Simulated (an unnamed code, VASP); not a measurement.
# Ca8CO in VASP and in the unnamed code

```
Ca C O
1.0
     7.81324    0.00000    0.00000
     0.00000    7.81324    0.00000
     0.00000    0.00000   20.60939
Ca C O
8 1 1
Direct
  0.25000 0.25000 0.19409
  0.25000 0.75000 0.19409
  0.75000 0.25000 0.19409
  0.75000 0.75000 0.19409
  0.00000 0.00000 0.32070
  0.00000 0.50000 0.32070
  0.50000 0.00000 0.32070
  0.50000 0.50000 0.32070
  0.14947 0.75000 0.35952
  0.35053 0.75000 0.35952
```

Alike in both runs: task single point; functional PBE; k mesh 4 × 4 × 1; occupations gaussian, width 0.1 eV; no spin polarisation.

|  | VASP | unnamed code |
| --- | --- | --- |
| version | VASP 6.6.1 | unnamed code |
| potentials or method | VASP PAW PBE potentials, release 64 (Ca_sv, C, O) | scalar-relativistic, plane waves, PAW |
| plane-wave cutoff (eV) | 520 | 420 |
| valence electrons in the cell | 90 | 90 |

The unnamed code gave:

```
gap on the k mesh at the Fermi level (eV) : none
rms of the force components (eV/Å)        : 0.908
```

**Question.** What did VASP give for the same quantities?

**Answer.** gap on the k mesh at the Fermi level (eV): none; rms of the force components (eV/Å): 0.894.

Atom by atom the forces differ by 0.015 eV/Å (rms over components). A gap of «none» marks a metal or a gap that the smearing closes.

Time and hardware:

|  | VASP | unnamed code |
| --- | --- | --- |
| wall time | not given | 27 s |
| run on | 1 core | 4 threads |
| processor | virtual AMD Turin | Intel Xeon Platinum 8375C (Ice Lake) |
| launch command | `mpirun -np 1 vasp_std > vasp.out` | `dft run input.yaml --threads 4 --pin off --max-ram 12288MiB --backend cpu --events-out ev --progress --plain --runs-dir out` |

Each time is that of a single run on a shared host, so it is rough. A time includes anything else that the run computed. The unnamed code was a development build.
